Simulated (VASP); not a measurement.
# WS2 in VASP: single point with LDA

Aim: the single point of WS2 with LDA.

Everything below comes from runs of VASP 6.6.1. Logs are shortened: lines on timing, memory, paths and dates and some standing lists are left out, and cuts for length are marked.

### 1 The cell of the first run

The cell holds a sheet with vacuum, 3 atoms: a = 3.126 Å, b = 3.126 Å, c = 30.080 Å, α = 90.00°, β = 90.00°, γ = 120.00°.

### 2 Single point, LDA

INCAR

```
ALGO = Normal ; DIPOL = 0.5 0.5 0.285
EDIFF = 1E-6 ; ENCUT = 400
GGA_COMPAT = False ; IDIPOL = 3
ISIF = 2 ; ISMEAR = 0
LASPH = True ; LCHARG = True
LDIPOL = True ; LELF = True
LREAL = False ; LVACPOTAV = True
LVHAR = True ; LWAVE = False
NBANDS = 20 ; NELM = 120
NELMDL = -8 ; PREC = Accurate
SIGMA = 0.03
```

KPOINTS

```
k-points
0
Gamma
  12 12 1
```

POSCAR

```
WS2
1.0
    3.1258083131      0.0000000000      0.0000000000
   -1.5629041565      2.7070294065      0.0000000000
    0.0000000000      0.0000000000     30.0800000023
S W
2 1
Direct
    0.6666666667      0.3333333333      0.2330324452
    0.6666666667      0.3333333333      0.3367813845
    0.3333333333      0.6666666667      0.2849069149
```

Potentials or basis: VASP PAW LDA potentials, release 64 (S, W_sv).

Started as:

```console
$ cat potpaw_LDA.64/S/POTCAR potpaw_LDA.64/W_sv/POTCAR > POTCAR
$ mpirun -np 1 vasp_std > vasp.out
```

OUTCAR:

```text
EDIFF = 1E-6
   ENCUT = 400
   ISIF = 2
   ISMEAR = 0
   LASPH = True
   LREAL = False
   NELM = 120
   NELMDL = -8
   PREC = Accurate

 ion  position               nearest neighbor table
   1  0.667  0.333  0.233-   3 2.39   3 2.39   3 2.39
   2  0.667  0.333  0.337-   3 2.39   3 2.39   3 2.39
   3  0.333  0.667  0.285-   2 2.39   2 2.39   2 2.39   1 2.39   1 2.39   1 2.39

  LATTYP: Found a hexagonal cell.
 ALAT       =     3.1258083131
 C/A-ratio  =     9.6231108850

  Lattice vectors:

 A1 = (   3.1258083131,   0.0000000000,   0.0000000000)
 A2 = (  -1.5629041565,   2.7070294065,   0.0000000000)
 A3 = (   0.0000000000,   0.0000000000,  30.0800000023)

Analysis of symmetry for initial positions (statically):
=====================================================================
 Subroutine PRICEL returns:
 Original cell was already a primitive cell.

 Routine SETGRP: Setting up the symmetry group for a
 hexagonal supercell.

 Subroutine GETGRP returns: Found 12 space group operations
 (whereof  6 operations were pure point group operations)
 out of a pool of 24 trial point group operations.

The static configuration has the point symmetry C_3v.
 The point group associated with its full space group is D_3h.

Analysis of symmetry for dynamics (positions and initial velocities):
=====================================================================
 Subroutine PRICEL returns:
 Original cell was already a primitive cell.

 Routine SETGRP: Setting up the symmetry group for a
 hexagonal supercell.

 Subroutine GETGRP returns: Found 12 space group operations
 (whereof  6 operations were pure point group operations)
 out of a pool of 24 trial point group operations.

The dynamic configuration has the point symmetry C_3v.
 The point group associated with its full space group is D_3h.

 Subroutine INISYM returns: Found 12 space group operations
 (whereof  6 operations are pure point group operations),
 and found     1 'primitive' translations

----------------------------------------------------------------------------------------

                                     Primitive cell

  volume of cell :     254.5266

  direct lattice vectors                    reciprocal lattice vectors
     3.125808313  0.000000000  0.000000000     0.319917250  0.184704310  0.000000000
    -1.562904156  2.707029406  0.000000000     0.000000000  0.369408621  0.000000000
[... 82 lines left out ...]
   LREAL  =      F    real-space projection
   EDIFFG = 0.1E-04   stopping-criterion for IOM
   NSW    =      0    number of steps for IOM
   IBRION =     -1    ionic relax: 0-MD 1-quasi-New 2-CG
   NFREE  =      0    steps in history (QN), initial steepest desc. (CG)
   ISIF   =      2    stress and relaxation
   ISYM   =      2    0-nonsym 1-usesym 2-fastsym
   POTIM  = 0.5000    time-step for ionic-motion
   TEBEG  =    0.0;   TEEND  =   0.0 temperature during run
   PSTRESS=    0.0 pullay stress
   NELECT =      26.0000    total number of electrons
   NUPDOWN=      -1.0000    fix difference up-down
   EMIN   =  10.00;   EMAX   =-10.00  energy-range for DOS
   EFERMI =   0.00;   METHOD = LEGACY
   ISMEAR =     0;   SIGMA  =   0.03  broadening in eV -4-tet -1-fermi 0-gaus
   EFERMI_NEDOS =   21; number of points for ismear=-14 and -15
   IALGO  =     38    algorithm
   IMIX   =      4    mixing-type and parameters
     AMIX     =   0.40;   BMIX     =  1.00
     AMIX_MAG =   1.60;   BMIX_MAG =  1.00
  volume/ion in A,a.u.               =      84.84       572.54
  Fermi-wavevector in a.u.,A,eV,Ry     =   0.765282  1.446174  7.968343  0.585657
  Thomas-Fermi vector in A             =   1.865369
   LORBIT       =      0    0 simple, 1 ext, 2 COOP (PROOUT), +10 PAW based schemes
   GGA     = CA    functional components
   LHFCALC =     F    Hartree Fock is set to
   AEXX    =    0.0000 exact exchange contribution
   IVDW    =     0    specifies the selected vdW correction
   LEPSILON=     F    determine dielectric tensor
   LRPA    =     F    only Hartree local field effects (RPA)
 non-spin polarized calculation
 Gauss-broadening in eV      SIGMA  =   0.03
  energy-cutoff  :      400.00
  volume of cell :      254.53
 maximum number of plane-waves:      4655
   NGX = 11   NGY = 11   NGZ = 99

 dipolmoment           0.000000      0.000000     -0.000022 electrons x Angstroem

 number of electron      26.0000003 magnetization

 dipolmoment           0.000000      0.000000      0.000011 electrons x Angstroem

 Free energy of the ion-electron system (eV)
  ---------------------------------------------------
  ext. energy  EPLUGINS =         0.00000000
  ---------------------------------------------------
  free energy    TOTEN  =       -26.15117583 eV

  energy without entropy =      -26.15117583  energy(sigma->0) =      -26.15117583

 E-fermi :  -3.1277     XC(G=0):  -2.6902

 val. band max:       -3.3023357522   @ k =   0.3333   0.3333   0.0000
 cond. band min:      -1.3054310304   @ k =   0.3333   0.3333   0.0000
 fundamental gap:      1.9969047218
 Fermi energy:        -3.1276783349

 k-point     1 :       0.0000    0.0000    0.0000
  band No.  band energies     occupation
      1     -76.7456      2.00000
      2     -41.3095      2.00000
      3     -41.0861      2.00000
      4     -41.0861      2.00000
      5     -18.2041      2.00000
      6     -16.4650      2.00000
[... 426 lines left out ...]
     19       3.9635      0.00000
     20       6.0099      0.00000

------------------------ aborting loop because EDIFF is reached ----------------------------------------

  FORCE on cell =-STRESS in cart. coord.  units (eV):
  Direction    XX          YY          ZZ          XY          YZ          ZX
  --------------------------------------------------------------------------------------
  -------------------------------------------------------------------------------------
  Total        0.1208876      0.1208876      0.1250007      0.0000000      0.0000000      0.0000000
  in kB        0.7609554      0.7609554      0.7868464      0.0000000      0.0000000      0.0000000
  external PRESSURE =       0.7695857 kB  Pullay stress =       0.0000000 kB

 VOLUME and BASIS-vectors are now :
 -----------------------------------------------------------------------------
  energy-cutoff  :      400.00
  volume of cell :      254.53
      direct lattice vectors                 reciprocal lattice vectors
     3.125808313  0.000000000  0.000000000     0.319917250  0.184704310  0.000000000
    -1.562904156  2.707029406  0.000000000     0.000000000  0.369408621  0.000000000
     0.000000000  0.000000000 30.080000002     0.000000000  0.000000000  0.033244681

 POSITION                                       TOTAL-FORCE (eV/Angst)
 -----------------------------------------------------------------------------------
      1.56290      0.90234      7.00962         0.000000      0.000000     -0.048982
      1.56290      0.90234     10.13038        -0.000000      0.000000      0.048982
     -0.00000      1.80469      8.57000        -0.000000     -0.000000     -0.000000
 -----------------------------------------------------------------------------------
    total drift:                                0.000001     -0.000000      0.000370

  FREE ENERGIE OF THE ION-ELECTRON SYSTEM (eV)
  ---------------------------------------------------
  free  energy   TOTEN  =       -26.1511758280 eV

  energy  without entropy=      -26.1511758280  energy(sigma->0) =      -26.15117583

 vacuum level on the upper side and lower side of the slab         2.633         2.633
```

Wall time 99 s (1 thread of Intel Xeon 8481C, shared host); peak memory 0.24 GiB.

Results:

```
Free energy            : -26.1512 eV
Largest force          : 0.049 eV/Å
Band gap on the k mesh : 2.00 eV
```

Forces in eV/Å, atoms in the order of the input:
```
S    0.000  0.000 -0.049
S    0.000  0.000  0.049
W    0.000  0.000  0.000
```

Caveat: spin-orbit coupling is left out, which moves the levels of the heavy elements.
